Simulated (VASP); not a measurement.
CaO, 2 atoms in the cell. The structure is cubic, space group Fm-3m (No. 225). Conventional cell: a = 4.813 Å, b = 4.813 Å, c = 4.813 Å, α = 90.00°, β = 90.00°, γ = 90.00°. Ca (site symmetry m-3m) has 6 O at 2.41 Å within 3.2 Å. Within 3.2 Å of O (site symmetry m-3m) lie 6 Ca at 2.41 Å. 

- Program: VASP 6.6.1
- Task: single point
- Functional: PBE
- Potentials or basis: VASP PAW PBE potentials, release 64 (Ca_sv, O)
- Cutoff: 600 eV
- k mesh: 8 × 8 × 8
- Occupations: methfessel-paxton, width 0.05 eV
- Spin: no spin polarisation
- Dipole correction: no
- Further INCAR settings: ALGO = Normal; EDIFF = 1e-06; NBANDS = 15

Potentials or basis: VASP PAW PBE potentials, release 64 (Ca_sv, O).

Run with:

```console
$ cat potpaw_PBE.64/Ca_sv/POTCAR potpaw_PBE.64/O/POTCAR > POTCAR
$ mpirun -np 1 vasp_std > vasp.out
```

Hardware: 1 thread of Intel Xeon 8481C (shared host).

Task: Estimate the wall time of this run.

Result: It took 14 s on 1 thread of Intel Xeon 8481C, with other jobs on the host, peak memory 0.16 GiB. Counts: scf iterations 12, k points 29.
